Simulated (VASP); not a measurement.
# TePdS in VASP: notebook, part 2 of 2

VASP 6.6.1. Earlier steps stand in the parts before.

### Step 4. Single point, PBEsol

This run uses another cell than the first one.

INCAR reads:

```
PREC = Accurate
ENCUT = 520
EDIFF = 1E-6
ISMEAR = -1
SIGMA = 0.02
LREAL = False
LASPH = True
NELM = 60
ALGO = Normal
ISIF = 2
LWAVE = False
LCHARG = False
LDIPOL = True
IDIPOL = 3
DIPOL = 0.5 0.5 0.294
GGA = PS
NBANDS = 18
```

KPOINTS reads:

```
regular mesh
0
Gamma
  6 6 1
```

POSCAR reads:

```
TePdS
1.0
    3.9249579544      0.0000000000      0.0000000000
   -1.9624789772      3.3991132973      0.0000000000
    0.0000000000      0.0000000000     30.6553102384
Pd S Te
1 1 1
Direct
    0.3333333333      0.6666666667      0.2950177666
    0.6666666667      0.3333333333      0.3330394654
    0.6666666667      0.3333333333      0.2527037125
```

Potentials or basis: VASP PAW PBE potentials, release 64 (Pd, S, Te).

Command:

```bash
$ cat potpaw_PBE.64/Pd/POTCAR potpaw_PBE.64/S/POTCAR potpaw_PBE.64/Te/POTCAR > POTCAR
$ mpirun -np 1 vasp_std > vasp.out
```

OUTCAR:

```text
PREC = Accurate
   ENCUT = 520
   EDIFF = 1E-6
   ISMEAR = -1
   LREAL = False
   LASPH = True
   NELM = 60
   ISIF = 2
   GGA = PS

 ion  position               nearest neighbor table
   1  0.333  0.667  0.295-   2 2.55   2 2.55   2 2.55   3 2.61   3 2.61   3 2.61
   2  0.667  0.333  0.333-   3 2.46   1 2.55   1 2.55   1 2.55
   3  0.667  0.333  0.253-   2 2.46   1 2.61   1 2.61   1 2.61

  LATTYP: Found a hexagonal cell.
 ALAT       =     3.9249579544
 C/A-ratio  =     7.8103537909

  Lattice vectors:

 A1 = (   3.9249579544,   0.0000000000,   0.0000000000)
 A2 = (  -1.9624789772,   3.3991132973,   0.0000000000)
 A3 = (   0.0000000000,   0.0000000000,  30.6553102384)

Analysis of symmetry for initial positions (statically):
=====================================================================
 Subroutine PRICEL returns:
 Original cell was already a primitive cell.

 Routine SETGRP: Setting up the symmetry group for a
 hexagonal supercell.

 Subroutine GETGRP returns: Found  6 space group operations
 (whereof  6 operations were pure point group operations)
 out of a pool of 24 trial point group operations.

The static configuration has the point symmetry C_3v.

Analysis of symmetry for dynamics (positions and initial velocities):
=====================================================================
 Subroutine PRICEL returns:
 Original cell was already a primitive cell.

 Routine SETGRP: Setting up the symmetry group for a
 hexagonal supercell.

 Subroutine GETGRP returns: Found  6 space group operations
 (whereof  6 operations were pure point group operations)
 out of a pool of 24 trial point group operations.

The dynamic configuration has the point symmetry C_3v.

 Subroutine INISYM returns: Found  6 space group operations
 (whereof  6 operations are pure point group operations),
 and found     1 'primitive' translations

----------------------------------------------------------------------------------------

[... 101 lines left out ...]
   GGA     = PS    functional components
   LHFCALC =     F    Hartree Fock is set to
   AEXX    =    0.0000 exact exchange contribution
   IVDW    =     0    specifies the selected vdW correction
   LEPSILON=     F    determine dielectric tensor
   LRPA    =     F    only Hartree local field effects (RPA)
 non-spin polarized calculation
  energy-cutoff  :      520.00
  volume of cell :      408.98
 maximum number of plane-waves:     11087
 NGX is ok and might be reduce to    30
   NGX = 15   NGY = 15   NGZ =113

 number of electron      21.9999995 magnetization

 dipolmoment           0.000000      0.000000      0.112684 electrons x Angstroem

 Free energy of the ion-electron system (eV)
  ---------------------------------------------------
  ext. energy  EPLUGINS =         0.00000000
  ---------------------------------------------------
  free energy    TOTEN  =       -13.78627763 eV

  energy without entropy =      -13.78625122  energy(sigma->0) =      -13.78626443

 E-fermi :  -2.1796     XC(G=0):  -2.1059

 val. band max:       -2.3162974795   @ k =   0.0000   0.0000   0.0000
 cond. band min:      -2.0348794376   @ k =   0.3333   0.3333   0.0000
 fundamental gap:      0.2814180418
 Fermi energy:        -2.1796169800

 k-point     1 :       0.0000    0.0000    0.0000
  band No.  band energies     occupation
      1     -17.0846      2.00000
      2     -13.8966      2.00000
      3      -8.0823      2.00000
      4      -7.5090      2.00000
      5      -7.5090      2.00000
      6      -6.2719      2.00000
[... 124 lines left out ...]
      5      -7.0623      2.00000
      6      -6.9952      2.00000
[... 10 lines left out ...]
     17       4.8518      0.00000
     18       5.0313      0.00000

------------------------ aborting loop because EDIFF is reached ----------------------------------------

 vacuum level on the upper side and lower side of the slab       (xc-potential included)         0.745        -0.758

  FORCE on cell =-STRESS in cart. coord.  units (eV):
  Direction    XX          YY          ZZ          XY          YZ          ZX
  --------------------------------------------------------------------------------------
  -------------------------------------------------------------------------------------
  Total       -0.0212759     -0.0212759     -0.0328441      0.0000000      0.0000000     -0.0000000
  in kB       -0.0833475     -0.0833475     -0.1286655      0.0000000      0.0000000     -0.0000000
  external PRESSURE =      -0.0984535 kB  Pullay stress =       0.0000000 kB

 VOLUME and BASIS-vectors are now :
 -----------------------------------------------------------------------------
  energy-cutoff  :      520.00
  volume of cell :      408.98
      direct lattice vectors                 reciprocal lattice vectors
     3.924957954  0.000000000  0.000000000     0.254779799  0.147097186  0.000000000
    -1.962478977  3.399113297  0.000000000     0.000000000  0.294194371  0.000000000
     0.000000000  0.000000000 30.655310238     0.000000000  0.000000000  0.032620776

 POSITION                                       TOTAL-FORCE (eV/Angst)
 -----------------------------------------------------------------------------------
     -0.00000      2.26608      9.04386        -0.000000     -0.000000     -0.003506
      1.96248      1.13304     10.20943         0.000000      0.000000     -0.005413
      1.96248      1.13304      7.74671         0.000000      0.000000      0.008919
 -----------------------------------------------------------------------------------
    total drift:                                0.000000     -0.000000     -0.000541

  FREE ENERGIE OF THE ION-ELECTRON SYSTEM (eV)
  ---------------------------------------------------
  free  energy   TOTEN  =       -13.7862776267 eV

  energy  without entropy=      -13.7862512234  energy(sigma->0) =      -13.78626443

 vacuum level on the upper side and lower side of the slab         2.585         1.057
```

OSZICAR:

```text
N       E                     dE             d eps       ncg     rms          rms(c)
DAV:   1     0.164732820686E+03    0.16473E+03   -0.63136E+03   252   0.820E+02
DAV:   2     0.566835173232E+01   -0.15906E+03   -0.14915E+03   348   0.155E+02
DAV:   3    -0.138538888227E+02   -0.19522E+02   -0.19008E+02   330   0.639E+01
[... 18 lines left out ...]
DAV:  22    -0.137862716367E+02   -0.10989E-04   -0.29301E-07   258   0.208E-03    0.139E-03
DAV:  23    -0.137862742314E+02   -0.25947E-05   -0.90793E-08   262   0.102E-03    0.171E-03
DAV:  24    -0.137862753599E+02   -0.11285E-05   -0.13319E-08   270   0.515E-04    0.898E-04
DAV:  25    -0.137862770951E+02   -0.17353E-05   -0.59541E-08   242   0.684E-04    0.649E-04
DAV:  26    -0.137862776267E+02   -0.53156E-06   -0.83159E-09   270   0.304E-04
   1 F= -.13786278E+02 E0= -.13786264E+02  d E =-.264033E-04
```

Run time: 66 s. Hardware: 1 thread of AMD EPYC 9R45 (Zen 5), shared host; peak memory 0.49 GiB.

Results:

```
Free energy            : -13.7863 eV
Largest force          : 0.009 eV/Å
Band gap on the k mesh : 0.28 eV (least direct gap 0.84 eV)
```

Forces in eV/Å, atoms in the order of the input:
```
Pd   0.000  0.000 -0.004
S    0.000  0.000 -0.005
Te   0.000  0.000  0.009
```

Caveat: the PAW data sets were made with another functional, which shifts forces and pressure a little; spin-orbit coupling is left out, which moves the levels of the heavy elements.

### Step 5. Single point, r2SCAN

POSCAR reads:

```
TePdS
1.0
    3.9885839222      0.0000000000      0.0000000000
   -1.9942919611      3.4542150017      0.0000000000
    0.0000000000      0.0000000000     30.6553102384
Pd S Te
1 1 1
Direct
    0.3333333333      0.6666666667      0.2943292220
    0.6666666667      0.3333333333      0.3331504490
    0.6666666667      0.3333333333      0.2532812735
```

INCAR.step1 reads:

```
  PREC = Accurate
  ENCUT = 520
  ISMEAR = -1
  SIGMA = 0.02
  LREAL = F
  LASPH = T
  NELM = 60
  LDIPOL = T
  IDIPOL = 3
  DIPOL = 0.5 0.5 0.294
  NBANDS = 18
  GGA = PE
  ALGO = Normal
  EDIFF = 1E-4
  LWAVE = T
  LCHARG = F
```

INCAR.step2 reads:

```
  PREC = Accurate
  ENCUT = 520
  EDIFF = 1E-6
  ISMEAR = -1
  SIGMA = 0.02
  LREAL = F
  LASPH = T
  NELM = 60
  ALGO = Normal
  ISIF = 2
  LWAVE = F
  LCHARG = T
  LDIPOL = T
  IDIPOL = 3
  DIPOL = 0.5 0.5 0.294
  METAGGA = R2SCAN
  LMIXTAU = T
  LELF = T
  LVHAR = T
  LVACPOTAV = T
  NBANDS = 18
  ISTART = 1
```

KPOINTS is that of step 4.

Command:

```bash
$ cat potpaw_PBE.64/Pd/POTCAR potpaw_PBE.64/S/POTCAR potpaw_PBE.64/Te/POTCAR > POTCAR
$ cp INCAR.step1 INCAR
$ mpirun -np 1 vasp_std > vasp.out
$ cp INCAR.step2 INCAR
$ mpirun -np 1 vasp_std > vasp.out
```

Run time: 3.3 min. Hardware: 1 thread of AMD EPYC 9R45 (Zen 5), shared host; peak memory 0.54 GiB.

The run converged. Its results:

```
Free energy            : -56.3604 eV
Largest force          : 0.004 eV/Å
Band gap on the k mesh : 0.13 eV (least direct gap 0.70 eV)
```

Forces in eV/Å, atoms in the order of the input:
```
Pd   0.000  0.000 -0.003
S    0.000  0.000  0.004
Te   0.000  0.000 -0.001
```

Levels at points of the mesh, in eV from the valence-band top:
| k point | band 8 | band 9 | band 10 | band 11 | band 12 | band 13 | band 14 | band 15 |
| --- | --- | --- | --- | --- | --- | --- | --- | --- |
| (0.00, 0.00, 0.00) | -2.39 | -0.44 | -0.44 | 0.00 | 0.70 | 0.70 | 2.51 | 3.26 |
| (0.50, 0.00, 0.00) | -3.31 | -2.77 | -2.27 | -2.08 | 0.83 | 1.70 | 3.73 | 4.69 |

Caveat: the PAW data sets were made with another functional, which shifts forces and pressure a little; spin-orbit coupling is left out, which moves the levels of the heavy elements.

### Step 6. Overview

```csv
level,potentials or basis,cell,smearing,grid for exact exchange (PRECFOCK),share of exact exchange,gap on the mesh (eV),largest force (eV/Å)
r2SCAN0,"VASP PAW PBE potentials, release 64 (Pd, S, Te)","a = 3.989, b = 3.989, c = 30.655 Å, angles 90.0, 90.0, 120.0°, 3 atoms, atomic positions A",gaussian 0.01 eV,Normal,0.25,0.56,0.56
LDA,"VASP PAW LDA potentials, release 64 (Pd, S, Te)","a = 3.876, b = 3.876, c = 30.655 Å, angles 90.0, 90.0, 120.0°, 3 atoms, atomic positions B",fermi-dirac 0.02 eV,-,-,0.22,0.01
PBEsol,"VASP PAW PBE potentials, release 64 (Pd, S, Te)","a = 3.925, b = 3.925, c = 30.655 Å, angles 90.0, 90.0, 120.0°, 3 atoms, atomic positions C",fermi-dirac 0.02 eV,-,-,0.28,0.01
r2SCAN,"VASP PAW PBE potentials, release 64 (Pd, S, Te)","a = 3.989, b = 3.989, c = 30.655 Å, angles 90.0, 90.0, 120.0°, 3 atoms, atomic positions A",fermi-dirac 0.02 eV,-,-,0.13,-
```

Alike in all rows: task single point; no spin polarisation; k mesh 6 × 6 × 1; cutoff (eV) 520.

Caveats: spin-orbit coupling is left out, which moves the levels of the heavy elements; the PAW data sets were made with another functional, which shifts forces and pressure a little (at least some runs).

Absolute energies hang on the potentials; compare differences alone.
